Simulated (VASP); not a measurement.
# NaI (Fm-3m) in VASP: G0W0 quasiparticle levels with PBE

Aim: the G0W0 quasiparticle levels of NaI with PBE.

Everything below comes from runs of VASP 6.6.1. Logs are shortened: lines on timing, memory, paths and dates and some standing lists are left out, and cuts for length are marked.

## 1. The cell of the first run

The structure is cubic, space group Fm-3m (No. 225). Conventional cell: a = 6.459 Å, b = 6.459 Å, c = 6.459 Å, α = 90.00°, β = 90.00°, γ = 90.00°. Within 4.2 Å of Na (site symmetry m-3m) lie 6 I at 3.23 Å. Within 4.2 Å of I (site symmetry m-3m) lie 6 Na at 3.23 Å.

## 2. G0W0 quasiparticle levels, PBE

Input file POSCAR:

```
NaI
1.0
    0.0000000000      3.2297205363      3.2297205363
    3.2297205363      0.0000000000      3.2297205363
    3.2297205363      3.2297205363      0.0000000000
Na I
1 1
Direct
    0.0000000000      0.0000000000      0.0000000000
    0.5000000000      0.5000000000      0.5000000000
```

Input file INCAR.step1:

```
SYSTEM = NaI
ALGO = Normal
EDIFF = 1E-8
ENCUT = 500
GGA = PE
ISMEAR = 0
LASPH = .TRUE.
LCHARG = .FALSE.
LREAL = .FALSE.
LWAVE = .TRUE.
NELM = 60
PREC = Accurate
SIGMA = 0.01
```

Input file INCAR.step2:

```
SYSTEM = NaI
ALGO = Exact
EDIFF = 1E-8
ENCUT = 500
GGA = PE
ISMEAR = 0
ISTART = 1
LASPH = .TRUE.
LCHARG = .FALSE.
LOPTICS = .TRUE.
LREAL = .FALSE.
LWAVE = .TRUE.
NBANDS = 117
NELM = 1
PREC = Accurate
SIGMA = 0.01
```

Input file INCAR.step3:

```
SYSTEM = NaI
ALGO = EVGW0
EDIFF = 1E-8
ENCUT = 500
ENCUTGW = 80.0
GGA = PE
ISMEAR = 0
ISTART = 1
LASPH = .TRUE.
LCHARG = .FALSE.
LREAL = .FALSE.
LWAVE = .FALSE.
NBANDS = 117
NBANDSGW = 16
NELMGW = 1
NOMEGA = 96
OMEGAMAX = 20
PREC = Accurate
PRECFOCK = Fast
SIGMA = 0.01
```

Input file KPOINTS:

```
k-points
0
G
  6 6 6
  0 0 0
```

Potentials or basis: VASP PAW PBE potentials, release 64 (Na_sv_GW, I_GW).

Command:

```
$ cat potpaw_PBE.64/Na_sv_GW/POTCAR potpaw_PBE.64/I_GW/POTCAR > POTCAR
$ cp INCAR.step1 INCAR
$ mpirun -np 1 vasp_std > vasp.out
$ cp INCAR.step2 INCAR
$ mpirun -np 1 vasp_std > vasp.out
$ cp INCAR.step3 INCAR
$ mpirun -np 1 vasp_std > vasp.out
```

OUTCAR:

```text
SYSTEM = NaI
   EDIFF = 1E-8
   ENCUT = 500
   ENCUTGW = 80.0
   GGA = PE
   ISMEAR = 0
   ISTART = 1
   LASPH = .TRUE.
   LREAL = .FALSE.
   NELMGW = 1
   PREC = Accurate
   PRECFOCK = Fast

 ion  position               nearest neighbor table
   1  0.000  0.000  0.000-
   2  0.500  0.500  0.500-

  LATTYP: Found a face centered cubic cell.
 ALAT       =     6.4594410726

  Lattice vectors:

 A1 = (   0.0000000000,   3.2297205363,   3.2297205363)
 A2 = (   3.2297205363,   0.0000000000,   3.2297205363)
 A3 = (   3.2297205363,   3.2297205363,   0.0000000000)

Analysis of symmetry for initial positions (statically):
=====================================================================
 Subroutine PRICEL returns:
 Original cell was already a primitive cell.

 Routine SETGRP: Setting up the symmetry group for a
 face centered cubic supercell.

 Subroutine GETGRP returns: Found 48 space group operations
 (whereof 48 operations were pure point group operations)
 out of a pool of 48 trial point group operations.

The static configuration has the point symmetry O_h .

Analysis of symmetry for dynamics (positions and initial velocities):
=====================================================================
 Subroutine PRICEL returns:
 Original cell was already a primitive cell.

 Routine SETGRP: Setting up the symmetry group for a
 face centered cubic supercell.

 Subroutine GETGRP returns: Found 48 space group operations
 (whereof 48 operations were pure point group operations)
 out of a pool of 48 trial point group operations.

The dynamic configuration has the point symmetry O_h .

 Subroutine INISYM returns: Found 48 space group operations
 (whereof 48 operations are pure point group operations),
 and found     1 'primitive' translations

----------------------------------------------------------------------------------------

                                     Primitive cell

  volume of cell :      67.3790

  direct lattice vectors                    reciprocal lattice vectors
     0.000000000  3.229720536  3.229720536    -0.154812156  0.154812156  0.154812156
     3.229720536  0.000000000  3.229720536     0.154812156 -0.154812156  0.154812156
     3.229720536  3.229720536  0.000000000     0.154812156  0.154812156 -0.154812156
[... 56 lines left out ...]
 -0.333333  0.500000  0.166667     12.000000
   k-points           NKPTS =     16   k-points in BZ     NKDIM =    216   number of bands    NBANDS=    117
   number of dos      NEDOS =    301   number of ions     NIONS =      2
   total plane-waves  NPLWV =  46656
   dimension x,y,z NGX =    36 NGY =   36 NGZ =   36
   dimension x,y,z NGXF=    72 NGYF=   72 NGZF=   72
   ions per type =               1   1
   NGX,Y,Z   is equivalent  to a cutoff of  13.10, 13.10, 13.10 a.u.
   NGXF,Y,Z  is equivalent  to a cutoff of  26.21, 26.21, 26.21 a.u.
 SYSTEM =  NaI
   PREC   = accura    normal or accurate (medium, high low for compatibility)
   ISTART =      1    job   : 0-new  1-cont  2-samecut
   ICHARG =      0    charge: 1-file 2-atom 10-const
   ISPIN  =      1    spin polarized calculation?
   LNONCOLLINEAR =      F non collinear calculations
   LSORBIT =      F    spin-orbit coupling
   LASPH  =      T    aspherical Exc in radial PAW
   ENCUT  =  500.0 eV  36.75 Ry    6.06 a.u.   8.33  8.33  8.33*2*pi/ulx,y,z
   NELM   =     60;   NELMIN=  2; NELMDL=  0     # of ELM steps
   EDIFF  = 0.1E-07   stopping-criterion for ELM
   LREAL  =      F    real-space projection
   EDIFFG = 0.1E-06   stopping-criterion for IOM
   NSW    =      0    number of steps for IOM
   IBRION =     -1    ionic relax: 0-MD 1-quasi-New 2-CG
   NFREE  =      0    steps in history (QN), initial steepest desc. (CG)
   ISIF   =      0    stress and relaxation
   ISYM   =      3    0-nonsym 1-usesym 2-fastsym
   POTIM  = 0.5000    time-step for ionic-motion
   TEBEG  =    0.0;   TEEND  =   0.0 temperature during run
   PSTRESS=    0.0 pullay stress
   NELECT =      16.0000    total number of electrons
   NUPDOWN=      -1.0000    fix difference up-down
   EMIN   =  10.00;   EMAX   =-10.00  energy-range for DOS
   EFERMI =   0.00;   METHOD = LEGACY
   ISMEAR =     0;   SIGMA  =   0.01  broadening in eV -4-tet -1-fermi 0-gaus
   EFERMI_NEDOS =   21; number of points for ismear=-14 and -15
   IALGO  =     38    algorithm
   IMIX   =      4    mixing-type and parameters
     AMIX     =   0.40;   BMIX     =  1.00
     AMIX_MAG =   1.60;   BMIX_MAG =  1.00
  volume/ion in A,a.u.               =      33.69       227.35
  Fermi-wavevector in a.u.,A,eV,Ry     =   1.013771  1.915749 13.983139  1.027732
  Thomas-Fermi vector in A             =   2.146959
   LORBIT       =      0    0 simple, 1 ext, 2 COOP (PROOUT), +10 PAW based schemes
   GGA     = PE    functional components
   LHFCALC =     T    Hartree Fock is set to
   PRECFOCK=fast      Normal, Fast or Accurate (Low or Medium for compatibility)
   ENCUT4O =  -1.0   cutoff for four orbital integrals eV
   NKREDX  =     1    reduce k-point grid by
   NKREDY  =     1    reduce k-point grid by
   NKREDZ  =     1    reduce k-point grid by
   AEXX    =    1.0000 exact exchange contribution
   HFSCREEN=    0.0000 screening length (either q_TF or 0.3 A-1)
   HFSCREENC=   0.0000 screening length for correlation (either q_TF or 0.3 A-1)
   ENCUTFOCK=  -1.0 apply spherical cutoff to Coloumb kernel
   IVDW    =     0    specifies the selected vdW correction
   LEPSILON=     F    determine dielectric tensor
   LRPA    =     F    only Hartree local field effects (RPA)
   LRPAFORCE           =     F    calculate RPA forces
   ENCUTGW             =  80.0    cutoff for response function in eV
   ENCUTGWSOFT         =  64.0    soft cutoff for Coulomb kernel in GW response function in eV
   ENCUTLF             =  -1.0    cutoff for local field effects
   NELMGW              =     1    number of iterations in solving QP/BSE equation
   NELMHF              =     1    number of iterations in the inner HF iteration
   NKREDLFX            =     1    NKREDLFY  =   1   NKREDLFZ  =   1
 non-spin polarized calculation
 Gauss-broadening in eV      SIGMA  =   0.01
  energy-cutoff  :      500.00
  volume of cell :       67.38
 maximum number of plane-waves:      1724
 NGX is ok and might be reduce to    36
   NGX = 17   NGY = 17   NGZ = 17
 maximum number of plane-waves:       116
 NGX is ok and might be reduce to    14

 QP shifts <psi_nk| G(iteration)W_0 |psi_nk>: iteration 1
 for sc-GW calculations column KS-energies equals QP-energies in previous step
 and V_xc(KS)=  KS-energies - (<T + V_ion + V_H > + <T+V_H+V_ion>^1  + <V_x>^1)

 k-point   1 :       0.0000    0.0000    0.0000
  band No.  KS-energies  QP-energies   sigma(KS)   V_xc(KS)     V^pw_x(r,r')   Z            occupation Imag(sigma)

      1     -49.6669     -59.9126     -42.8042     -29.2789     -49.1331       0.7575       2.0000       0.2731
      2     -21.6056     -27.6814     -36.0872     -28.3130     -41.3436       0.7815       2.0000       0.0716
      3     -21.6056     -27.6814     -36.0872     -28.3130     -41.3436       0.7815       2.0000       0.0716
      4     -21.6056     -27.6814     -36.0872     -28.3130     -41.3436       0.7815       2.0000       0.0716
      5     -10.2127     -11.1064     -13.1590     -11.9508     -18.9290       0.7397       2.0000       1.3282
      6       0.8203      -0.4071     -12.8549     -11.3005     -14.2597       0.7896       2.0000       0.0401
[... 295 lines left out ...]
      2     -21.6081     -27.6286     -36.0765     -28.3024     -41.3323       0.7744       2.0000       0.0730
      3     -21.6081     -27.6286     -36.0765     -28.3024     -41.3323       0.7744       2.0000       0.0730
      4     -21.6081     -27.6286     -36.0765     -28.3024     -41.3323       0.7744       2.0000       0.0730
      5      -9.8094     -10.5477     -13.3428     -12.3422     -19.0660       0.7379       2.0000       1.2335
      6      -0.8653      -2.3422     -11.8550      -9.9361     -13.6268       0.7696       2.0000       0.0604
[... 8 lines left out ...]
     15      13.5652      14.4440      -7.2194      -8.3538      -3.0006       0.7747       0.0000      -0.2441
     16      14.3534      15.2694      -7.8414      -9.0290      -3.5451       0.7714       0.0000      -0.2640
```

Wall time 30 min (1 thread of Intel Xeon Platinum 8259CL at 2.50GHz (Skylake/Cascade Lake), shared host); peak memory 1.2 GiB.

What came out:

```yaml
Quasiparticle_gap: 5.55 eV
Least_direct_quasiparticle_gap: 5.55 eV
Band_gap_of_the_starting_levels_on_the_mesh: 3.65 eV
Least_direct_gap_of_the_starting_levels_on_the_mesh: 3.65 eV
```

Caveat: bands, screening cutoff and mesh are small and nothing is extrapolated, so the quasiparticle values aren't converged; spin-orbit coupling is left out, which moves the levels of the heavy elements.
